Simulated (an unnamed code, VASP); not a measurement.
Ga in VASP and in the unnamed code

```xyz
2
Lattice="1.3830 -4.0265 0.0000 1.3830 4.0265 0.0000 -0.1174 0.0000 3.3632" Properties=species:S:1:pos:R:3 pbc="T T T"
Ga    1.3536   -2.9716    0.8408
Ga    1.2949    2.9716    2.5224
```

Change from the starting cell: zz strain of +1 %, crystal datasets.

Alike in both runs: task electric field gradients; functional PBEsol; k mesh 14 × 14 × 11; occupations fermi-dirac, width 0.03 eV; no spin polarisation.

|  | VASP | unnamed code |
| --- | --- | --- |
| version | VASP 6.6.1 | unnamed code |
| potentials or method | VASP PAW PBE potentials, release 64 (Ga_d), cutoff 400 eV | all-electron PAW with datasets made for the crystal, scalar-relativistic |

|  | VASP | unnamed code | unnamed code less VASP |
| --- | --- | --- | --- |
| rms of the force components (eV/Å) | 0.097 | 0.096 | -0.0002 |
| size of Vzz on the site where it differs most (V/Å²) | 25.2 | 26.8 | +1.66 |

VASP's potentials were made for PBE, not for PBEsol. Atom by atom the forces differ by 0.000 eV/Å (rms over components). The unnamed code ran all-electron here, and VASP with PAW potentials.

How long it took:

- unnamed code: 46 s of wall time on 1 thread of an Arm Neoverse V2, started by `dft run input.yaml --threads 1 --pin off --max-ram 3072MiB --backend cpu --events-out ev --progress --plain --runs-dir out`.

Each run was timed once on a host shared with other jobs, which can slow it. A time includes anything else that the run computed. The unnamed code was a development build. These times show the scale of the cost.
